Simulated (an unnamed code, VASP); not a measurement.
# BN: VASP beside the unnamed code

INCAR

```
  PREC = Accurate
  ENCUT = 520
  EDIFF = 1E-6
  ISMEAR = 0
  SIGMA = 0.05
  LREAL = F
  LASPH = T
  NELM = 60
  ALGO = Normal
  ISIF = 2
  LWAVE = F
  LCHARG = F
  GGA = CA
  NBANDS = 16
```

KPOINTS

```
Automatic mesh
0
Gamma
  12 12 4
```

The input POSCAR:

```
BN
1.0
    2.6311491784      0.0000000000      0.0000000000
   -1.3155745892      2.2786420297      0.0000000000
    0.0000000000      0.0000000000      6.0879529691
B N
2 2
Direct
    0.3333333333      0.6666666667      0.2500000000
    0.6666666667      0.3333333333      0.7500000000
    0.3333333333      0.6666666667      0.7500000000
    0.6666666667      0.3333333333      0.2500000000
```

Input for the unnamed code:

```yaml
crystal:
  lattice:
    - [2.6311491784, 0.0, 0.0]
    - [-1.3155745892, 2.2786420297, 0.0]
    - [0.0, 0.0, 6.0879529691]
  atoms:
    - { symbol: B, position: [0.3333333333, 0.6666666667, 0.25] }
    - { symbol: B, position: [0.6666666667, 0.3333333333, 0.75] }
    - { symbol: "N", position: [0.3333333333, 0.6666666667, 0.75] }
    - { symbol: "N", position: [0.6666666667, 0.3333333333, 0.25] }
basis:
  ecutwfc: 520.0
kpoints:
  mp_grid: { grid: [12, 12, 4] }
hamiltonian:
  xc: lda
  pseudopotentials: { kind: paw, paw: { folder: soft_1 } }
scf:
  occupations: { method: gaussian, width: 0.05 }
output:
  forces: true
  stress: true
  eigenvalues: true
  write_density: true
  write_potential: true
  elf: true
  volumetric_format: npy
```

Alike in both runs: task single point; functional LDA; k mesh 12 × 12 × 4; occupations gaussian, width 0.05 eV; no spin polarisation.

```csv
,VASP,unnamed code
version,VASP 6.6.1,unnamed code
potentials or method,"VASP PAW LDA potentials, release 64 (B, N), cutoff 520 eV","scalar-relativistic, plane waves, PAW"
valence electrons in the cell,16,16
```

|  | VASP | unnamed code | unnamed code less VASP |
| --- | --- | --- | --- |
| gap on the k mesh at the Fermi level (eV) | 3.71 | 3.72 | +0.008 |
| least direct gap on the mesh (eV) | 3.90 | 3.91 | +0.008 |

LDA's correlation is that of Perdew and Zunger in VASP and of Perdew and Wang (1992) in the unnamed code.

How long it took:

|  | VASP | unnamed code |
| --- | --- | --- |
| wall time | not given | 1.5 s |
| run on | 1 core | 1 thread |
| processor | Intel Xeon 8259CL | Intel Xeon 6975P-C (Granite Rapids) |
| launch command | `mpirun -np 1 vasp_std > vasp.out` | `dft run input.yaml --threads 1 --pin off --max-ram 2048MiB --backend cpu --events-out ev --progress --plain --runs-dir out` |

Each time is that of a single run on a shared host, so it is rough. A time includes anything else that the run computed. The unnamed code was a development build.
